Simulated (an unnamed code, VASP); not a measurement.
**SrO in VASP and in the unnamed code**

```
CELL_PARAMETERS angstrom
-0.05140 2.56980 2.56980
2.56980 -0.05140 2.56980
2.51840 2.51840 0.00000
ATOMIC_POSITIONS crystal
Sr 0.00000 0.00000 0.00000
O 0.50000 0.50000 0.50000
```

Change from the starting cell: strain -0.0400 x Voigt [0, 0, 0, 0, 0, 1], atoms carried along.

Alike in both runs: task single point; functional r2SCAN; k mesh 8 × 8 × 8; occupations gaussian, width 0.05 eV; no spin polarisation.

|  | VASP | unnamed code |
| --- | --- | --- |
| version | VASP 6.6.1 | unnamed code |
| potentials or method | VASP PAW PBE potentials, release 64 (Sr_sv, O) | scalar-relativistic, plane waves, PAW |
| plane-wave cutoff (eV) | 520 | 500 |
| valence electrons in the cell | 16 | 16 |

The unnamed code gave:

| Item | Value |
| --- | --- |
| gap on the k mesh at the Fermi level (eV) | 3.74 |
| least direct gap on the mesh (eV) | 3.81 |
| pressure (GPa) | 1.1 |
| traceless stress, the component that is largest in VASP (GPa) | 2.21 |

Question: Which values does VASP return?

Answer: gap on the k mesh at the Fermi level (eV): 3.69; least direct gap on the mesh (eV): 3.77; pressure (GPa): 1.7; traceless stress, the component that is largest in VASP (GPa): 2.21.

VASP's potentials were made for PBE, not for r2SCAN.

How long it took:

- unnamed code: 4.9 s of wall time on 1 thread of an Arm Neoverse V2, started by `dft run input.yaml --threads 1 --pin off --max-ram 2560MiB --backend cpu --events-out ev --progress --plain --runs-dir out`.

Each time is that of a single run on a host shared with other jobs, which can slow it. A run may also have computed things that aren't shown. The unnamed code was a development build. These times show the scale of the cost.
